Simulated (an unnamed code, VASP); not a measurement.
Two plane-wave programs on HfS2

INCAR

```
PREC = Accurate ; ENCUT = 400
EDIFF = 1E-6 ; ISMEAR = 0
SIGMA = 0.04 ; LREAL = False
LASPH = True ; NELM = 120
ALGO = Normal ; ISIF = 2
LWAVE = False ; LCHARG = False
LDIPOL = True ; IDIPOL = 3
DIPOL = 0.5 0.5 0.403 ; GGA = PE
IVDW = 12 ; NBANDS = 18
GGA_COMPAT = False ; NELMDL = -8
```

KPOINTS

```
Automatic mesh
0
Gamma
  12 12 1
```

POSCAR

```
HfS2
1.0
    3.5941797334      0.0000000000      0.0000000000
   -1.7970898667      3.1126509549      0.0000000000
    0.0000000000      0.0000000000     22.4800000000
S Hf
2 1
Direct
    0.3333333333      0.6666666667      0.3378875476
    0.6666666667      0.3333333333      0.4684644621
    0.0000000000      0.0000000000      0.4030291621
```

Input for the unnamed code:

```yaml
crystal:
  lattice:
    - [3.5941797334, 0.0, 0.0]
    - [-1.7970898667, 3.1126509549, 0.0]
    - [0.0, 0.0, 22.48]
  atoms:
    - { symbol: S, position: [0.3333333333, 0.6666666667, 0.3378875476] }
    - { symbol: Hf, position: [0.0, 0.0, 0.4030291621] }
    - { symbol: S, position: [0.6666666667, 0.3333333333, 0.4684644621] }
basis:
  ecutwfc: 420
kpoints:
  mp_grid: { grid: [12, 12, 1] }
hamiltonian:
  xc: pbe
  dispersion: d3bj
scf:
  occupations: { method: gaussian, width: 0.04 }
  n_extra_bands: 7
  max_iter: 160
output:
  forces: true
  eigenvalues: true
efield:
  axis: 3
  dipole_correction: true
```

Alike in both runs: task single point; functional PBE; dispersion D3(BJ); k mesh 12 × 12 × 1; occupations gaussian, width 0.04 eV; no spin polarisation.

|  | VASP | unnamed code |
| --- | --- | --- |
| version | VASP 6.6.1 | unnamed code |
| potentials or method | VASP PAW PBE potentials, release 64 (S, Hf_pv), cutoff 400 eV | scalar-relativistic, plane waves, PAW |
| valence electrons in the cell | 22 | 38 |

The unnamed code gave:

```
gap on the k mesh at the Fermi level (eV) : 1.12
least direct gap on the mesh (eV)         : 2.04
rms of the force components (eV/Å)        : 0.026
```

Q: Estimate VASP's values.

A: gap on the k mesh at the Fermi level (eV): 1.14; least direct gap on the mesh (eV): 2.06; rms of the force components (eV/Å): 0.046.

VASP's potentials hold 22 valence electrons a cell and the unnamed code's 38, so a difference there can come from the potentials and not from the codes.

Spin-orbit coupling is off throughout.

Time and hardware:

|  | unnamed code | VASP |
| --- | --- | --- |
| wall time | 7.3 s | not given |
| run on | 2 threads | 1 core |
| processor | Intel Xeon Platinum 8259CL (Skylake/Cascade Lake) | Intel Xeon 6975P-C (Granite Rapids) |
| launch command | `dft run input.yaml --threads 2 --pin off --max-ram 5120MiB --backend cpu --events-out ev --progress --plain --runs-dir out` | `mpirun -np 1 vasp_std > vasp.out` |

Each time is that of a single run on a host shared with other jobs, which can slow it. A time includes anything else that the run computed. The unnamed code was a development build.
